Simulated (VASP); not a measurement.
A run of VASP 6.6.1 is set up as follows.

Contents of INCAR:

```
ALGO     = Normal         # electronic algorithm
EDIFF    = 1E-6           # SCF threshold, eV
ENCUT    = 600            # plane-wave cutoff, eV
GGA      = CA             # functional
GGA_COMPAT= False        
ISIF     = 2              # what is computed and relaxed
ISMEAR   = 0              # smearing method
LASPH    = True           # aspherical terms in the spheres
LCHARG   = False          # write CHGCAR
LREAL    = False          # projectors in reciprocal space
LWAVE    = False          # write WAVECAR
NBANDS   = 32             # bands
NELM     = 120            # most SCF steps
PREC     = Accurate       # precision mode
SIGMA    = 0.15           # smearing width, eV
```

Contents of KPOINTS:

```
k-points
0
Gamma
  10 10 16
```

File POSCAR:

```
TaO2
1.0
    5.1559421177      0.0000000000      0.0000000000
    0.0000000000      5.1559421177      0.0000000000
    0.0000000000      0.0000000000      2.6413891469
Ta O
2 4
Direct
    0.0000000000      0.0000000000      0.5000000000
    0.5000000000      0.5000000000      0.0000000000
    0.7128899085      0.2871100915      0.5000000000
    0.2871100915      0.7128899085      0.5000000000
    0.2128899085      0.2128899085      0.0000000000
    0.7871100915      0.7871100915      0.0000000000
```

Potentials or basis: VASP PAW LDA potentials, release 64 (Ta_pv, O).

The run is started by

```bash
$ cat potpaw_LDA.64/Ta_pv/POTCAR potpaw_LDA.64/O/POTCAR > POTCAR
$ mpirun -np 1 vasp_std > vasp.out
```

**Question.** Estimate the largest force.

**Answer.** 0.654 eV/Å.

**Question.** What does it give for the band gap on the k mesh?

**Answer.** Zero (bands 23 and 24 overlap by 3.13 eV).

**Question.** Predict the pressure.

**Answer.** -3.3 GPa.

Stress tensor (GPa, compression positive):
```
-17.72   0.00   0.00
  0.00 -17.72   0.00
  0.00   0.00  25.68
```

Caveat: the stress differs along the axes, from -18 to 26 GPa; spin-orbit coupling is left out, which moves the levels of the heavy elements.

The LDA single point behind this (6 atoms in its input) took 10 min of wall time on one MPI rank of virtual AMD Turin. The host was shared with other jobs, which can slow a run.
